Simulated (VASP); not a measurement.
# PtSe2 in VASP: single point with LDA

Aim: the single point of PtSe2 with LDA.

Program: VASP 6.6.1. These are calculated values, not measurements. Logs are shortened: lines on timing, memory, paths and dates and some standing lists are left out, and cuts for length are marked.

## (1) The cell of the first run

The cell holds a sheet with vacuum, 3 atoms: a = 3.727 Å, b = 3.727 Å, c = 20.620 Å, α = 90.00°, β = 90.00°, γ = 120.00°.

## (2) Single point, LDA

The input, INCAR:

```
SYSTEM = PtSe2
ALGO     = Normal         ! electronic algorithm
DIPOL    = 0.5 0.5 0.500
EDIFF    = 1E-6           ! SCF threshold, eV
ENCUT    = 400            ! plane-wave cutoff, eV
GGA_COMPAT= .False.      
IDIPOL   = 3            
ISIF     = 2              ! what is computed and relaxed
ISMEAR   = 0              ! smearing method
LASPH    = .True.         ! aspherical terms in the spheres
LCHARG   = .False.        ! write CHGCAR
LDIPOL   = .True.       
LREAL    = .False.        ! projectors in reciprocal space
LWAVE    = .False.        ! write WAVECAR
NBANDS   = 18             ! bands
NELM     = 120            ! most SCF steps
NELMDL   = -8           
PREC     = Accurate       ! precision mode
SIGMA    = 0.01           ! smearing width, eV
```

The input, KPOINTS:

```
k-points
0
Gamma
  12 12 1
  0 0 0
```

The input, POSCAR:

```
PtSe2
1.0
    3.7270000000      0.0000000000      0.0000000000
   -1.8635000000      3.2276766799      0.0000000000
    0.0000000000      0.0000000000     20.6200000000
Se Pt
2 1
Direct
    0.6666666667      0.3333333333      0.4364694471
    0.3333333333      0.6666666667      0.5635305529
    0.0000000000      0.0000000000      0.5000000000
```

Potentials or basis: VASP PAW LDA potentials, release 64 (Se, Pt).

On the command line:

```sh
> cat potpaw_LDA.64/Se/POTCAR potpaw_LDA.64/Pt/POTCAR > POTCAR
> mpirun -np 1 vasp_std > vasp.out
```

OUTCAR:

```text
SYSTEM = PtSe2
   EDIFF = 1E-6
   ENCUT = 400
   ISIF = 2
   ISMEAR = 0
   LASPH = .True.
   LREAL = .False.
   NELM = 120
   NELMDL = -8
   PREC = Accurate

 ion  position               nearest neighbor table
   1  0.667  0.333  0.436-   3 2.52   3 2.52   3 2.52
   2  0.333  0.667  0.564-   3 2.52   3 2.52   3 2.52
   3  0.000  0.000  0.500-   1 2.52   2 2.52   2 2.52   1 2.52   1 2.52   2 2.52

  LATTYP: Found a hexagonal cell.
 ALAT       =     3.7270000000
 C/A-ratio  =     5.5325999463

  Lattice vectors:

 A1 = (   3.7270000000,   0.0000000000,   0.0000000000)
 A2 = (  -1.8635000000,   3.2276766799,   0.0000000000)
 A3 = (   0.0000000000,   0.0000000000,  20.6200000000)

Analysis of symmetry for initial positions (statically):
=====================================================================
 Subroutine PRICEL returns:
 Original cell was already a primitive cell.

 Routine SETGRP: Setting up the symmetry group for a
 hexagonal supercell.

 Subroutine GETGRP returns: Found 12 space group operations
 (whereof 12 operations were pure point group operations)
 out of a pool of 24 trial point group operations.

The static configuration has the point symmetry D_3d.

Analysis of symmetry for dynamics (positions and initial velocities):
=====================================================================
 Subroutine PRICEL returns:
 Original cell was already a primitive cell.

 Routine SETGRP: Setting up the symmetry group for a
 hexagonal supercell.

 Subroutine GETGRP returns: Found 12 space group operations
 (whereof 12 operations were pure point group operations)
 out of a pool of 24 trial point group operations.

The dynamic configuration has the point symmetry D_3d.

 Subroutine INISYM returns: Found 12 space group operations
 (whereof 12 operations are pure point group operations),
 and found     1 'primitive' translations

----------------------------------------------------------------------------------------

                                     Primitive cell

  volume of cell :     248.0493

  direct lattice vectors                    reciprocal lattice vectors
     3.727000000  0.000000000  0.000000000     0.268312316  0.154910188  0.000000000
    -1.863500000  3.227676680  0.000000000     0.000000000  0.309820375  0.000000000
     0.000000000  0.000000000 20.620000000     0.000000000  0.000000000  0.048496605

  length of vectors
     3.727000000  3.727000000 20.620000000     0.309820375  0.309820375  0.048496605

  position of ions in fractional coordinates (direct lattice)
     0.666666667  0.333333333  0.436469447
     0.333333333  0.666666667  0.563530553
     0.000000000  0.000000000  0.500000000

  ion indices of the primitive-cell ions
   primitive index   ion index
                 1           1
                 2           2
                 3           3

----------------------------------------------------------------------------------------

 KPOINTS: k-points

Automatic generation of k-mesh.
 Grid dimensions read from file:
 generate k-points for:   12   12    1

 Generating k-lattice:

  Cartesian coordinates                     Fractional coordinates (reciprocal lattice)
     0.022359360  0.012909182  0.000000000     0.083333333  0.000000000  0.000000000
     0.000000000  0.025818365  0.000000000     0.000000000  0.083333333  0.000000000
     0.000000000  0.000000000  0.048496605     0.000000000  0.000000000  1.000000000

  Length of vectors
     0.025818365  0.025818365  0.048496605

  Shift w.r.t. Gamma in fractional coordinates (k-lattice)
     0.000000000  0.000000000  0.000000000

 Subroutine IBZKPT returns following result:
 ===========================================

 Found     19 irreducible k-points:

 Following reciprocal coordinates:
            Coordinates               Weight
  0.000000  0.000000  0.000000      1.000000
  0.083333  0.000000  0.000000      6.000000
  0.166667  0.000000  0.000000      6.000000
  0.250000  0.000000  0.000000      6.000000
  0.333333  0.000000  0.000000      6.000000
  0.416667  0.000000  0.000000      6.000000
[... 11 lines left out ...]
  0.333333  0.250000  0.000000     12.000000
  0.333333  0.333333  0.000000      2.000000
   k-points           NKPTS =     19   k-points in BZ     NKDIM =     19   number of bands    NBANDS=     18
   number of dos      NEDOS =    301   number of ions     NIONS =      3
   total plane-waves  NPLWV =  80640
   dimension x,y,z NGX =    24 NGY =   24 NGZ =  140
   dimension x,y,z NGXF=    48 NGYF=   48 NGZF=  280
   ions per type =               2   1
   NGX,Y,Z   is equivalent  to a cutoff of  10.71, 10.71, 11.29 a.u.
   NGXF,Y,Z  is equivalent  to a cutoff of  21.41, 21.41, 22.57 a.u.
 SYSTEM =  PtSe2
   PREC   = accura    normal or accurate (medium, high low for compatibility)
   ISTART =      0    job   : 0-new  1-cont  2-samecut
   ICHARG =      2    charge: 1-file 2-atom 10-const
   ISPIN  =      1    spin polarized calculation?
   LNONCOLLINEAR =      F non collinear calculations
   LSORBIT =      F    spin-orbit coupling
   LASPH  =      T    aspherical Exc in radial PAW
   ENCUT  =  400.0 eV  29.40 Ry    5.42 a.u.   6.08  6.08 33.63*2*pi/ulx,y,z
   NELM   =    120;   NELMIN=  2; NELMDL= -8     # of ELM steps
   EDIFF  = 0.1E-05   stopping-criterion for ELM
   LREAL  =      F    real-space projection
   EDIFFG = 0.1E-04   stopping-criterion for IOM
   NSW    =      0    number of steps for IOM
   IBRION =     -1    ionic relax: 0-MD 1-quasi-New 2-CG
   NFREE  =      0    steps in history (QN), initial steepest desc. (CG)
   ISIF   =      2    stress and relaxation
   ISYM   =      2    0-nonsym 1-usesym 2-fastsym
   POTIM  = 0.5000    time-step for ionic-motion
   TEBEG  =    0.0;   TEEND  =   0.0 temperature during run
   PSTRESS=    0.0 pullay stress
   NELECT =      22.0000    total number of electrons
   NUPDOWN=      -1.0000    fix difference up-down
   EMIN   =  10.00;   EMAX   =-10.00  energy-range for DOS
   EFERMI =   0.00;   METHOD = LEGACY
   ISMEAR =     0;   SIGMA  =   0.01  broadening in eV -4-tet -1-fermi 0-gaus
   EFERMI_NEDOS =   21; number of points for ismear=-14 and -15
   IALGO  =     38    algorithm
   IMIX   =      4    mixing-type and parameters
     AMIX     =   0.40;   BMIX     =  1.00
     AMIX_MAG =   1.60;   BMIX_MAG =  1.00
  volume/ion in A,a.u.               =      82.68       557.97
  Fermi-wavevector in a.u.,A,eV,Ry     =   0.730079  1.379649  7.252109  0.533015
  Thomas-Fermi vector in A             =   1.821960
   LORBIT       =      0    0 simple, 1 ext, 2 COOP (PROOUT), +10 PAW based schemes
   GGA     = CA    functional components
   LHFCALC =     F    Hartree Fock is set to
   AEXX    =    0.0000 exact exchange contribution
   IVDW    =     0    specifies the selected vdW correction
   LEPSILON=     F    determine dielectric tensor
   LRPA    =     F    only Hartree local field effects (RPA)
 non-spin polarized calculation
 Gauss-broadening in eV      SIGMA  =   0.01
  energy-cutoff  :      400.00
  volume of cell :      248.05
 maximum number of plane-waves:      4554
   NGX = 13   NGY = 13   NGZ = 67

 dipolmoment           0.000000      0.000000      0.000000 electrons x Angstroem

 number of electron      21.9999999 magnetization

 dipolmoment           0.000000      0.000000     -0.000000 electrons x Angstroem

 Free energy of the ion-electron system (eV)
  ---------------------------------------------------
  ext. energy  EPLUGINS =         0.00000000
  ---------------------------------------------------
  free energy    TOTEN  =       -16.77081980 eV

  energy without entropy =      -16.77081980  energy(sigma->0) =      -16.77081980

 E-fermi :  -3.0859     XC(G=0):  -3.3519

 val. band max:       -3.1612199942   @ k =   0.0833   0.0000   0.0000
 cond. band min:      -1.8382948068   @ k =   0.2500   0.0000   0.0000
 fundamental gap:      1.3229251874
 Fermi energy:        -3.0858896343

 k-point     1 :       0.0000    0.0000    0.0000
  band No.  band energies     occupation
      1     -17.1816      2.00000
      2     -15.3861      2.00000
      3      -8.2743      2.00000
      4      -8.2743      2.00000
      5      -8.2297      2.00000
      6      -6.0007      2.00000
[... 10 lines left out ...]
     17       2.7697      0.00000
     18       3.6269      0.00000

 k-point     2 :       0.0833    0.0000    0.0000
  band No.  band energies     occupation
      1     -17.1075      2.00000
      2     -15.3915      2.00000
      3      -8.2865      2.00000
      4      -8.2296      2.00000
      5      -8.1553      2.00000
      6      -6.1072      2.00000
[... 10 lines left out ...]
     17       2.8942      0.00000
     18       3.7185      0.00000

 k-point     3 :       0.1667    0.0000    0.0000
  band No.  band energies     occupation
      1     -16.8943      2.00000
      2     -15.4076      2.00000
      3      -8.2970      2.00000
      4      -8.1108      2.00000
      5      -7.9475      2.00000
      6      -6.4949      2.00000
[... 10 lines left out ...]
     17       3.2865      0.00000
     18       3.9709      0.00000

 k-point     4 :       0.2500    0.0000    0.0000
  band No.  band energies     occupation
      1     -16.5729      2.00000
      2     -15.4335      2.00000
      3      -8.2861      2.00000
      4      -7.9668      2.00000
      5      -7.7265      2.00000
      6      -7.0538      2.00000
[... 270 lines left out ...]
      4      -7.9875      2.00000
      5      -7.5812      2.00000
      6      -6.8671      2.00000
[... 10 lines left out ...]
     17       5.5955      0.00000
     18       5.7031      0.00000

 k-point    18 :       0.3333    0.2500    0.0000
  band No.  band energies     occupation
      1     -15.5977      2.00000
      2     -15.5229      2.00000
      3      -8.6639      2.00000
      4      -8.0260      2.00000
      5      -7.6552      2.00000
      6      -6.7078      2.00000
[... 10 lines left out ...]
     17       5.5105      0.00000
     18       5.8915      0.00000

 k-point    19 :       0.3333    0.3333    0.0000
  band No.  band energies     occupation
      1     -15.5302      2.00000
      2     -15.5302      2.00000
      3      -8.4297      2.00000
      4      -8.0446      2.00000
      5      -8.0446      2.00000
      6      -6.6044      2.00000
[... 10 lines left out ...]
     17       5.5587      0.00000
     18       5.7386      0.00000

------------------------ aborting loop because EDIFF is reached ----------------------------------------

 vacuum level on the upper side and lower side of the slab       (xc-potential included)        -0.136        -0.136

  FORCE on cell =-STRESS in cart. coord.  units (eV):
  Direction    XX          YY          ZZ          XY          YZ          ZX
  --------------------------------------------------------------------------------------
  -------------------------------------------------------------------------------------
  Total       -2.1529021     -2.1529021     -1.4646577     -0.0000000      0.0000000      0.0000000
  in kB      -13.9058260    -13.9058260     -9.4603813     -0.0000000      0.0000000      0.0000000
  external PRESSURE =     -12.4240111 kB  Pullay stress =       0.0000000 kB

 VOLUME and BASIS-vectors are now :
 -----------------------------------------------------------------------------
  energy-cutoff  :      400.00
  volume of cell :      248.05
      direct lattice vectors                 reciprocal lattice vectors
     3.727000000  0.000000000  0.000000000     0.268312316  0.154910188  0.000000000
    -1.863500000  3.227676680  0.000000000     0.000000000  0.309820375  0.000000000
     0.000000000  0.000000000 20.620000000     0.000000000  0.000000000  0.048496605

 POSITION                                       TOTAL-FORCE (eV/Angst)
 -----------------------------------------------------------------------------------
      1.86350      1.07589      9.00000        -0.000000     -0.000000      0.549083
     -0.00000      2.15178     11.62000         0.000000      0.000000     -0.549083
      0.00000      0.00000     10.31000         0.000000      0.000000      0.000000
 -----------------------------------------------------------------------------------
    total drift:                                0.000000      0.000000      0.000000

  FREE ENERGIE OF THE ION-ELECTRON SYSTEM (eV)
  ---------------------------------------------------
  free  energy   TOTEN  =       -16.7708197965 eV

  energy  without entropy=      -16.7708197965  energy(sigma->0) =      -16.77081980

 vacuum level on the upper side and lower side of the slab         2.649         2.649
```

Wall time 65 s (1 thread of Intel Xeon 8481C, shared host); peak memory 0.24 GiB.

Results:

* Free energy: -16.7708 eV
* Largest force: 0.549 eV/Å
* Band gap on the k mesh: 1.32 eV (least direct gap 1.55 eV)

Forces on the atoms (eV/Å):
```
Se   0.000  0.000  0.549
Se   0.000  0.000 -0.549
Pt   0.000  0.000  0.000
```

Levels at points of the mesh, in eV from the valence-band top:
```tsv
k point	band 7	band 8	band 9	band 10	band 11	band 12	band 13	band 14	band 15	band 16
(0.00, 0.00, 0.00)	-2.84	-1.22	-0.63	0.00	0.00	2.96	2.96	4.50	5.31	5.67
(0.50, 0.00, 0.00)	-2.30	-2.29	-1.94	-1.82	-1.39	2.37	2.70	4.61	6.06	7.60
```

Caveat: spin-orbit coupling is left out, which moves the levels of the heavy elements.
